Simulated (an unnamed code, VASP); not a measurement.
# Two plane-wave programs on Tl16ICl15

File INCAR:

```
SYSTEM = Tl16ICl15
PREC = Accurate
ENCUT = 520
EDIFF = 1E-8
ISMEAR = -1
SIGMA = 0.01
LREAL = Auto
LASPH = .TRUE.
NELM = 80
ALGO = Normal
ISIF = 2
LWAVE = .FALSE.
LCHARG = .FALSE.
GGA = PE
LEFG = .TRUE.
NBANDS = 182
```

File KPOINTS:

```
regular mesh
0
G
  2 2 2
  0 0 0
```

The input POSCAR:

```
Tl16ICl15
1.0
    0.0000000000      7.6680000000      7.6680000000
    7.6680000000      0.0000000000      7.6680000000
    7.6680000000      7.6680000000      0.0000000000
Tl I Cl
16 1 15
Direct
    0.0000000000      0.0000000000      0.0000000000
    0.5000000000      0.0000000000      0.0000000000
    0.0000000000      0.5000000000      0.0000000000
    0.0000000000      0.0000000000      0.5000000000
    0.2500000000      0.2500000000      0.2500000000
    0.5000000000      0.5000000000      0.0000000000
    0.5000000000      0.0000000000      0.5000000000
    0.7500000000      0.2500000000      0.2500000000
    0.0000000000      0.5000000000      0.5000000000
    0.2500000000      0.7500000000      0.2500000000
    0.2500000000      0.2500000000      0.7500000000
    0.5000000000      0.5000000000      0.5000000000
    0.7500000000      0.7500000000      0.2500000000
    0.7500000000      0.2500000000      0.7500000000
    0.2500000000      0.7500000000      0.7500000000
    0.7500000000      0.7500000000      0.7500000000
    0.1250000000      0.1250000000      0.1250000000
    0.6250000000      0.1250000000      0.1250000000
    0.1250000000      0.6250000000      0.1250000000
    0.1250000000      0.1250000000      0.6250000000
    0.3750000000      0.3750000000      0.3750000000
    0.6250000000      0.6250000000      0.1250000000
    0.6250000000      0.1250000000      0.6250000000
    0.8750000000      0.3750000000      0.3750000000
    0.1250000000      0.6250000000      0.6250000000
    0.3750000000      0.8750000000      0.3750000000
    0.3750000000      0.3750000000      0.8750000000
    0.6250000000      0.6250000000      0.6250000000
    0.8750000000      0.8750000000      0.3750000000
    0.8750000000      0.3750000000      0.8750000000
    0.3750000000      0.8750000000      0.8750000000
    0.8750000000      0.8750000000      0.8750000000
```

Input for the unnamed code:

```yaml
crystal:
  lattice:
    - [0.0, 7.668, 7.668]
    - [7.668, 0.0, 7.668]
    - [7.668, 7.668, 0.0]
  atoms:
    - { symbol: Tl, position: [0.0, 0.0, 0.0] }
    - { symbol: Tl, position: [0.5, 0.0, 0.0] }
    - { symbol: Tl, position: [0.0, 0.5, 0.0] }
    - { symbol: Tl, position: [0.0, 0.0, 0.5] }
    - { symbol: Tl, position: [0.25, 0.25, 0.25] }
    - { symbol: Tl, position: [0.5, 0.5, 0.0] }
    - { symbol: Tl, position: [0.5, 0.0, 0.5] }
    - { symbol: Tl, position: [0.75, 0.25, 0.25] }
    - { symbol: Tl, position: [0.0, 0.5, 0.5] }
    - { symbol: Tl, position: [0.25, 0.75, 0.25] }
    - { symbol: Tl, position: [0.25, 0.25, 0.75] }
    - { symbol: Tl, position: [0.5, 0.5, 0.5] }
    - { symbol: Tl, position: [0.75, 0.75, 0.25] }
    - { symbol: Tl, position: [0.75, 0.25, 0.75] }
    - { symbol: Tl, position: [0.25, 0.75, 0.75] }
    - { symbol: Tl, position: [0.75, 0.75, 0.75] }
    - { symbol: I, position: [0.125, 0.125, 0.125] }
    - { symbol: Cl, position: [0.625, 0.125, 0.125] }
    - { symbol: Cl, position: [0.125, 0.625, 0.125] }
    - { symbol: Cl, position: [0.125, 0.125, 0.625] }
    - { symbol: Cl, position: [0.375, 0.375, 0.375] }
    - { symbol: Cl, position: [0.625, 0.625, 0.125] }
    - { symbol: Cl, position: [0.625, 0.125, 0.625] }
    - { symbol: Cl, position: [0.875, 0.375, 0.375] }
    - { symbol: Cl, position: [0.125, 0.625, 0.625] }
    - { symbol: Cl, position: [0.375, 0.875, 0.375] }
    - { symbol: Cl, position: [0.375, 0.375, 0.875] }
    - { symbol: Cl, position: [0.625, 0.625, 0.625] }
    - { symbol: Cl, position: [0.875, 0.875, 0.375] }
    - { symbol: Cl, position: [0.875, 0.375, 0.875] }
    - { symbol: Cl, position: [0.375, 0.875, 0.875] }
    - { symbol: Cl, position: [0.875, 0.875, 0.875] }
kpoints:
  mp_grid: { grid: [2, 2, 2] }
scf:
  occupations: { method: fermi_dirac, width: 0.01 }
hamiltonian:
  xc: pbe
  pseudopotentials: { kind: paw }
output:
  forces: true
  stress: true
  populations: true
  efg:
    quadrupole_moments_barn: { I: -0.68822, Cl: -0.08112 }
    contact_densities: true
```

Alike in both runs: task electric field gradients; functional PBE; k mesh 2 × 2 × 2; occupations fermi-dirac, width 0.01 eV; no spin polarisation.

|  | VASP | unnamed code |
| --- | --- | --- |
| version | VASP 6.6.1 | unnamed code |
| potentials or method | VASP PAW PBE potentials, release 64 (Tl_d, I, Cl) | plane-wave PAW, scalar-relativistic |
| plane-wave cutoff (eV) | 520 | 420 |
| valence electrons in the cell | 320 | 330 |

|  | VASP | unnamed code | unnamed code less VASP |
| --- | --- | --- | --- |
| gap on the k mesh at the Fermi level (eV) | 1.91 | 1.90 | -0.007 |
| pressure (GPa) | 1.9 | 2.0 | +0.08 |
| rms of the force components (eV/Å) | 0.108 | 0.107 | -0.0001 |
| size of Vzz on the site where it differs most (V/Å²) | 57.0 | 54.9 | -2.06 |

Atom by atom the forces differ by 0.000 eV/Å (rms over components). The functional is the same, so the differences come from potentials, cutoffs and numerics. VASP's potentials hold 320 valence electrons a cell and the unnamed code's 330, so a difference there can come from the potentials and not from the codes.

Neither program's run includes spin-orbit coupling.

Run times:

- unnamed code: 61 s of wall time on 1 thread of an Arm Neoverse V1, started by `dft run input.yaml --threads 1 --pin off --max-ram 3072MiB --backend cpu --events-out ev --progress --plain --runs-dir out`.

Each run was timed once on a shared host, so it is rough. A time includes anything else that the run computed. The unnamed code was a development build. These times show the scale of the cost.
